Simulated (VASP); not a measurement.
# Ti (P6_3/mmc) in VASP: relaxation of volume and atoms at fixed shape with LDA

Aim: the relaxation of volume and atoms at fixed shape of Ti with LDA.

All numbers are computed with VASP 6.6.1; they aren't measurements. Logs are shortened: lines on timing, memory, paths and dates and some standing lists are left out, and cuts for length are marked.

### 1 The cell of the first run

Symmetry: P6_3/mmc, No. 194, hexagonal system. The conventional cell has a = 2.950 Å, b = 2.950 Å, c = 4.680 Å, α = 90.00°, β = 90.00°, γ = 120.00°. Within 3.8 Å of Ti (site symmetry -6m2) lie 12 Ti at 2.89 to 2.95 Å.

### 2 Relaxation of volume and atoms at fixed shape, LDA

The input, INCAR:

```
PREC     = Accurate       # precision mode
ENCUT    = 500            # plane-wave cutoff, eV
EDIFF    = 1E-7           # SCF threshold, eV
ISMEAR   = -1             # smearing method
SIGMA    = 0.05           # smearing width, eV
LREAL    = False          # projectors in reciprocal space
LASPH    = True           # aspherical terms in the spheres
NELM     = 120            # most SCF steps
ALGO     = Normal         # electronic algorithm
ISIF     = 8              # what is computed and relaxed
LWAVE    = False          # write WAVECAR
LCHARG   = False          # write CHGCAR
GGA      = CA             # functional
IBRION   = 2              # ionic algorithm
NSW      = 80             # ionic steps
EDIFFG   = -0.03          # ionic threshold
GGA_COMPAT= False        
NELMIN   = 4
```

The input, KPOINTS:

```
Automatic mesh
0
Gamma
  7 7 4
```

The input, POSCAR:

```
Ti
1.0
    2.9500000000      0.0000000000      0.0000000000
   -1.4750000000      2.5547750000      0.0000000000
    0.0000000000      0.0000000000      4.6800000000
Ti
2
Direct
    0.3333333333      0.6666666667      0.2500000000
    0.6666666667      0.3333333333      0.7500000000
```

Potentials or basis: VASP PAW LDA potentials, release 64 (Ti_sv).

Run with:

```console
$ cat potpaw_LDA.64/Ti_sv/POTCAR > POTCAR
$ mpirun -np 1 vasp_std > vasp.out
```

OUTCAR:

```text
PREC = Accurate
   ENCUT = 500
   EDIFF = 1E-7
   ISMEAR = -1
   LREAL = False
   LASPH = True
   NELM = 120
   ISIF = 8
   GGA = CA
   IBRION = 2
   NSW = 80
   EDIFFG = -0.03
   NELMIN = 4

 ion  position               nearest neighbor table
   1  0.333  0.667  0.250-   2 2.89   2 2.89   2 2.89   2 2.89   2 2.89   2 2.89
   2  0.667  0.333  0.750-   1 2.89   1 2.89   1 2.89   1 2.89   1 2.89   1 2.89

  LATTYP: Found a hexagonal cell.
 ALAT       =     2.9500000000
 C/A-ratio  =     1.5864406780

  Lattice vectors:

 A1 = (   2.9500000000,   0.0000000000,   0.0000000000)
 A2 = (  -1.4750000000,   2.5547750000,   0.0000000000)
 A3 = (   0.0000000000,   0.0000000000,   4.6800000000)

Analysis of symmetry for initial positions (statically):
=====================================================================
 Subroutine PRICEL returns:
 Original cell was already a primitive cell.

 Routine SETGRP: Setting up the symmetry group for a
 hexagonal supercell.

 Subroutine GETGRP returns: Found 24 space group operations
 (whereof 12 operations were pure point group operations)
 out of a pool of 24 trial point group operations.

The static configuration has the point symmetry D_3d.
 The point group associated with its full space group is D_6h.

Analysis of symmetry for dynamics (positions and initial velocities):
=====================================================================
 Subroutine PRICEL returns:
 Original cell was already a primitive cell.

 Routine SETGRP: Setting up the symmetry group for a
 hexagonal supercell.

 Subroutine GETGRP returns: Found 24 space group operations
 (whereof 12 operations were pure point group operations)
 out of a pool of 24 trial point group operations.

The dynamic configuration has the point symmetry D_3d.
 The point group associated with its full space group is D_6h.

 Subroutine INISYM returns: Found 24 space group operations
 (whereof 12 operations are pure point group operations),
 and found     1 'primitive' translations

----------------------------------------------------------------------------------------

                                     Primitive cell

  volume of cell :      35.2712

  direct lattice vectors                    reciprocal lattice vectors
     2.950000000  0.000000000  0.000000000     0.338983051  0.195711951  0.000000000
    -1.475000000  2.554775000  0.000000000     0.000000000  0.391423902  0.000000000
     0.000000000  0.000000000  4.680000000     0.000000000  0.000000000  0.213675214

  length of vectors
     2.950000000  2.950000051  4.680000000     0.391423909  0.391423902  0.213675214

  position of ions in fractional coordinates (direct lattice)
     0.333333333  0.666666667  0.250000000
     0.666666667  0.333333333  0.750000000

  ion indices of the primitive-cell ions
   primitive index   ion index
                 1           1
                 2           2

----------------------------------------------------------------------------------------

 KPOINTS: Automatic mesh

Automatic generation of k-mesh.
 Grid dimensions read from file:
 generate k-points for:    7    7    4

 Generating k-lattice:

  Cartesian coordinates                     Fractional coordinates (reciprocal lattice)
     0.048426150  0.027958850  0.000000000     0.142857143  0.000000000  0.000000000
     0.000000000  0.055917700  0.000000000     0.000000000  0.142857143  0.000000000
     0.000000000  0.000000000  0.053418803     0.000000000  0.000000000  0.250000000

  Length of vectors
     0.055917701  0.055917700  0.053418803

  Shift w.r.t. Gamma in fractional coordinates (k-lattice)
     0.000000000  0.000000000  0.000000000

 Subroutine IBZKPT returns following result:
 ===========================================

 Found     24 irreducible k-points:

 Following reciprocal coordinates:
            Coordinates               Weight
  0.000000  0.000000  0.000000      1.000000
  0.142857  0.000000  0.000000      6.000000
  0.285714  0.000000  0.000000      6.000000
  0.428571  0.000000  0.000000      6.000000
  0.142857  0.142857  0.000000      6.000000
  0.285714  0.142857  0.000000     12.000000
[... 16 lines left out ...]
  0.428571  0.142857  0.500000      6.000000
  0.285714  0.285714  0.500000      6.000000
   k-points           NKPTS =     24   k-points in BZ     NKDIM =     24   number of bands    NBANDS=     16
   number of dos      NEDOS =    301   number of ions     NIONS =      2
   total plane-waves  NPLWV =  20736
   dimension x,y,z NGX =    24 NGY =   24 NGZ =   36
   dimension x,y,z NGXF=    48 NGYF=   48 NGZF=   72
   ions per type =               2
   NGX,Y,Z   is equivalent  to a cutoff of  13.53, 13.53, 12.79 a.u.
   NGXF,Y,Z  is equivalent  to a cutoff of  27.05, 27.05, 25.58 a.u.
 SYSTEM =  unknown system
   PREC   = accura    normal or accurate (medium, high low for compatibility)
   ISTART =      0    job   : 0-new  1-cont  2-samecut
   ICHARG =      2    charge: 1-file 2-atom 10-const
   ISPIN  =      1    spin polarized calculation?
   LNONCOLLINEAR =      F non collinear calculations
   LSORBIT =      F    spin-orbit coupling
   LASPH  =      T    aspherical Exc in radial PAW
   ENCUT  =  500.0 eV  36.75 Ry    6.06 a.u.   5.38  5.38  8.53*2*pi/ulx,y,z
   NELM   =    120;   NELMIN=  4; NELMDL= -5     # of ELM steps
   EDIFF  = 0.1E-06   stopping-criterion for ELM
   LREAL  =      F    real-space projection
   EDIFFG = -.3E-01   stopping-criterion for IOM
   NSW    =     80    number of steps for IOM
   IBRION =      2    ionic relax: 0-MD 1-quasi-New 2-CG
   NFREE  =      1    steps in history (QN), initial steepest desc. (CG)
   ISIF   =      8    stress and relaxation
   ISYM   =      2    0-nonsym 1-usesym 2-fastsym
   POTIM  = 0.5000    time-step for ionic-motion
   TEBEG  =    0.0;   TEEND  =   0.0 temperature during run
   PSTRESS=    0.0 pullay stress
   NELECT =      24.0000    total number of electrons
   NUPDOWN=      -1.0000    fix difference up-down
   EMIN   =  10.00;   EMAX   =-10.00  energy-range for DOS
   EFERMI =   0.00;   METHOD = LEGACY
   ISMEAR =    -1;   SIGMA  =   0.05  broadening in eV -4-tet -1-fermi 0-gaus
   EFERMI_NEDOS =   21; number of points for ismear=-14 and -15
   IALGO  =     38    algorithm
   IMIX   =      4    mixing-type and parameters
     AMIX     =   0.40;   BMIX     =  1.00
     AMIX_MAG =   1.60;   BMIX_MAG =  1.00
  volume/ion in A,a.u.               =      17.64       119.01
  Fermi-wavevector in a.u.,A,eV,Ry     =   1.439920  2.721054 28.209911  2.073370
  Thomas-Fermi vector in A             =   2.558722
   LORBIT       =      0    0 simple, 1 ext, 2 COOP (PROOUT), +10 PAW based schemes
   GGA     = CA    functional components
   LHFCALC =     F    Hartree Fock is set to
   AEXX    =    0.0000 exact exchange contribution
   IVDW    =     0    specifies the selected vdW correction
   LEPSILON=     F    determine dielectric tensor
   LRPA    =     F    only Hartree local field effects (RPA)
 conjugate gradient relaxation of ions
 non-spin polarized calculation
  energy-cutoff  :      500.00
  volume of cell :       35.27
 maximum number of plane-waves:       929
 NGX is ok and might be reduce to    24

--------------------------------------- Ionic step        1  -------------------------------------------

 number of electron      24.0000002 magnetization

 Free energy of the ion-electron system (eV)
  ---------------------------------------------------
  ext. energy  EPLUGINS =         0.00000000
  ---------------------------------------------------
  free energy    TOTEN  =       -17.00874713 eV

  energy without entropy =      -16.98827245  energy(sigma->0) =      -16.99850979

------------------------ aborting loop because EDIFF is reached ----------------------------------------

  FORCE on cell =-STRESS in cart. coord.  units (eV):
  Direction    XX          YY          ZZ          XY          YZ          ZX
  --------------------------------------------------------------------------------------
  -------------------------------------------------------------------------------------
  Total       -2.1942537     -2.1942538     -2.1019091      0.0000000      0.0000000     -0.0000000
  in kB      -99.6728539    -99.6728585    -95.4781488      0.0000000      0.0000000     -0.0000000
  external PRESSURE =     -98.2746204 kB  Pullay stress =       0.0000000 kB

 VOLUME and BASIS-vectors are now :
 -----------------------------------------------------------------------------
  energy-cutoff  :      500.00
  volume of cell :       35.27
      direct lattice vectors                 reciprocal lattice vectors
     2.950000000  0.000000000  0.000000000     0.338983051  0.195711951  0.000000000
    -1.475000000  2.554775000  0.000000000     0.000000000  0.391423902  0.000000000
     0.000000000  0.000000000  4.680000000     0.000000000  0.000000000  0.213675214

 POSITION                                       TOTAL-FORCE (eV/Angst)
 -----------------------------------------------------------------------------------
     -0.00000      1.70318      1.17000        -0.000000     -0.000000      0.000000
      1.47500      0.85159      3.51000         0.000000      0.000000      0.000000
 -----------------------------------------------------------------------------------
    total drift:                               -0.000000      0.000000     -0.000000

  FREE ENERGIE OF THE ION-ELECTRON SYSTEM (eV)
  ---------------------------------------------------
  free  energy   TOTEN  =       -17.0087471285 eV
[... 17 lines left out ...]
 VOLUME and BASIS-vectors are now :
 -----------------------------------------------------------------------------
  energy-cutoff  :      500.00
  volume of cell :       30.03
      direct lattice vectors                 reciprocal lattice vectors
     2.796051829  0.000000000  0.000000000     0.357647161  0.206487680  0.000000000
    -1.398025915  2.421451970  0.000000000     0.000000000  0.412975360  0.000000000
     0.000000000  0.000000000  4.435770360     0.000000000  0.000000000  0.225439984

 POSITION                                       TOTAL-FORCE (eV/Angst)
 -----------------------------------------------------------------------------------
     -0.00000      1.61430      1.10894        -0.000000     -0.000000      0.000000
      1.39803      0.80715      3.32683         0.000000      0.000000      0.000000
 -----------------------------------------------------------------------------------
    total drift:                               -0.000000      0.000000     -0.000000

  FREE ENERGIE OF THE ION-ELECTRON SYSTEM (eV)
  ---------------------------------------------------
  free  energy   TOTEN  =       -17.0464882481 eV

  energy  without entropy=      -17.0245637428  energy(sigma->0) =      -17.03552600

--------------------------------------- Ionic step        3  -------------------------------------------

 number of electron      24.0000004 magnetization

 Free energy of the ion-electron system (eV)
  ---------------------------------------------------
  ext. energy  EPLUGINS =         0.00000000
  ---------------------------------------------------
  free energy    TOTEN  =       -17.10946591 eV

  energy without entropy =      -17.08752187  energy(sigma->0) =      -17.09849389

 E-fermi :   8.9727     XC(G=0): -12.1494

 val. band max:        8.9603555840   @ k =   0.1429   0.0000   0.0000
 cond. band min:       8.9775151496   @ k =   0.1429   0.0000   0.0000
 fundamental gap:      0.0171595656
 Fermi energy:         8.9727024322

 k-point     1 :       0.0000    0.0000    0.0000
  band No.  band energies     occupation
      1     -47.1396      2.00000
      2     -46.9454      2.00000
      3     -24.2050      2.00000
      4     -23.3844      2.00000
      5     -23.3844      2.00000
      6     -23.2780      2.00000
[... 8 lines left out ...]
     15      10.2421      0.00000
     16      10.2421      0.00000

 k-point     2 :       0.1429    0.0000    0.0000
  band No.  band energies     occupation
      1     -47.1119      2.00000
      2     -46.9346      2.00000
      3     -24.1475      2.00000
      4     -23.5016      2.00000
      5     -23.4224      2.00000
      6     -23.3756      2.00000
[... 8 lines left out ...]
     15      10.3204      0.00000
     16      10.3652      0.00000
[... 429 lines left out ...]
 VOLUME and BASIS-vectors are now :
 -----------------------------------------------------------------------------
  energy-cutoff  :      500.00
  volume of cell :       32.22
      direct lattice vectors                 reciprocal lattice vectors
     2.862360950  0.000000000  0.000000000     0.349361949  0.201704211  0.000000000
    -1.431180475  2.478877355  0.000000000     0.000000000  0.403408421  0.000000000
     0.000000000  0.000000000  4.540965847     0.000000000  0.000000000  0.220217468

 POSITION                                       TOTAL-FORCE (eV/Angst)
 -----------------------------------------------------------------------------------
     -0.00000      1.65258      1.13524         0.000000      0.000000      0.000000
      1.43118      0.82629      3.40572        -0.000000     -0.000000      0.000000
 -----------------------------------------------------------------------------------
    total drift:                               -0.000000      0.000000     -0.000000

  FREE ENERGIE OF THE ION-ELECTRON SYSTEM (eV)
  ---------------------------------------------------
  free  energy   TOTEN  =       -17.1094659081 eV

  energy  without entropy=      -17.0875218744  energy(sigma->0) =      -17.09849389

 reached required accuracy - stopping structural energy minimisation
```

Wall time 37 s (1 thread of Intel Xeon 8481C, shared host); peak memory 0.15 GiB.

Results:

```yaml
Free_energy: -17.1095 eV
Relaxed_volume: 16.11 Å³/atom
Relaxed_cell: a = 2.862 Å, b = 2.862 Å, c = 4.541 Å, α = 90.00°, β = 90.00°, γ = 120.00°
Space_group_after_relaxing_to_0.1_Å: P6_3/mmc (No. 194)
Energy_gained_by_relaxing: 50.4 meV/atom
Ionic_steps: 3
Pressure_after_relaxing: -0.1 GPa
Band_gap_on_the_k_mesh: zero (bands 12 and 13 overlap by 0.94 eV)
```

The path:
```
step  energy change (eV)  largest force (eV/Å)  pressure (GPa)  volume (Å³)
   1              0.0000                0.0000           -9.83        35.27
   2             -0.0377                0.0000            9.78        30.03
   3             -0.1007                0.0000           -0.09        32.22
```

Final structure:
```xyz
2
Lattice="2.8624 0.0000 0.0000 -1.4312 2.4789 0.0000 0.0000 0.0000 4.5410" Properties=species:S:1:pos:R:3 pbc="T T T"
Ti    0.0000    1.6526    1.1352
Ti    1.4312    0.8263    3.4057
```

LDA usually gives volumes a few per cent too small. Zero-point motion and thermal expansion aren't in these numbers.
